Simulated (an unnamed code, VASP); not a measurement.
# Ti8C5 in VASP and in the unnamed code

Contents of INCAR:

```
SYSTEM = Ti8C5
PREC = Accurate
ENCUT = 600
EDIFF = 1E-6
ISMEAR = 0
SIGMA = 0.1
LREAL = .False.
LASPH = .True.
NELM = 120
ALGO = Normal
ISIF = 2
LWAVE = .False.
LCHARG = .False.
GGA = PS
NBANDS = 70
GGA_COMPAT = .False.
```

Contents of KPOINTS:

```
regular mesh
0
Gamma
  6 6 6
  0 0 0
```

POSCAR

```
Ti8C5
1.0
    3.0642021115      1.7691179139      4.9465676717
   -3.0642021115      1.7691179139      4.9465676717
    0.0000000000     -3.5382358279      4.9465676717
Ti C
8 5
Direct
    0.2496883100      0.7631716400      0.2496883100
    0.2496883100      0.2496883100      0.7631716400
    0.7631716400      0.2496883100      0.2496883100
    0.2368283600      0.7503116900      0.7503116900
    0.7503116900      0.2368283600      0.7503116900
    0.7503116900      0.7503116900      0.2368283600
    0.2445857500      0.2445857500      0.2445857500
    0.7554142500      0.7554142500      0.7554142500
    0.0000000000      0.0000000000      0.5000000000
    0.5000000000      0.0000000000      0.0000000000
    0.0000000000      0.5000000000      0.0000000000
    0.5000000000      0.5000000000      0.5000000000
    0.0000000000      0.0000000000      0.0000000000
```

Input for the unnamed code:

```yaml
crystal:
  lattice:
    - [3.0642021115, 1.7691179139, 4.9465676717]
    - [-3.0642021115, 1.7691179139, 4.9465676717]
    - [0.0, -3.5382358279, 4.9465676717]
  atoms:
    - { symbol: Ti, position: [0.24968831, 0.76317164, 0.24968831] }
    - { symbol: Ti, position: [0.24968831, 0.24968831, 0.76317164] }
    - { symbol: Ti, position: [0.76317164, 0.24968831, 0.24968831] }
    - { symbol: Ti, position: [0.23682836, 0.75031169, 0.75031169] }
    - { symbol: Ti, position: [0.75031169, 0.23682836, 0.75031169] }
    - { symbol: Ti, position: [0.75031169, 0.75031169, 0.23682836] }
    - { symbol: Ti, position: [0.24458575, 0.24458575, 0.24458575] }
    - { symbol: Ti, position: [0.75541425, 0.75541425, 0.75541425] }
    - { symbol: C, position: [0.0, 0.0, 0.5] }
    - { symbol: C, position: [0.5, 0.0, 0.0] }
    - { symbol: C, position: [0.0, 0.5, 0.0] }
    - { symbol: C, position: [0.5, 0.5, 0.5] }
    - { symbol: C, position: [0.0, 0.0, 0.0] }
basis:
  ecutwfc: 420
kpoints:
  mp_grid: { grid: [6, 6, 6] }
hamiltonian:
  xc: pbesol
scf:
  occupations: { method: gaussian, width: 0.1 }
output:
  forces: true
  stress: true
  eigenvalues: true
  populations: true
```

Alike in both runs: task single point; functional PBEsol; k mesh 6 × 6 × 6; occupations gaussian, width 0.1 eV; no spin polarisation.

|  | VASP | unnamed code |
| --- | --- | --- |
| version | VASP 6.6.1 | unnamed code |
| potentials or method | VASP PAW PBE potentials, release 64 (Ti_sv, C) | scalar-relativistic, plane waves, PAW |
| plane-wave cutoff (eV) | 600 | 420 |
| valence electrons in the cell | 116 | 116 |

```tsv
	VASP	unnamed code	unnamed code less VASP
gap on the k mesh at the Fermi level (eV)	none	none	-
pressure (GPa)	-4.9	-5.1	-0.15
traceless stress, the component that is largest in VASP (GPa)	0.32	0.33	+0.009
rms of the force components (eV/Å)	0.092	0.102	+0.0095
```

VASP's potentials were made for PBE, not for PBEsol. Atom by atom the forces differ by 0.010 eV/Å (rms over components). A gap of «none» marks a metal or a gap that the smearing closes. With one functional, cell and mesh, what is left measures potentials, basis and numerics.

Time and hardware:

- unnamed code: 17 s of wall time on 4 threads of an Intel Xeon at 2.5 GHz (Skylake/Cascade Lake), started by `dft run input.yaml --threads 4 --pin off --max-ram 10240MiB --backend cpu --events-out ev --progress --plain --runs-dir out`.

Each run was timed once on a shared host, so it is rough. A run may also have computed things that aren't shown. The unnamed code was a development build.
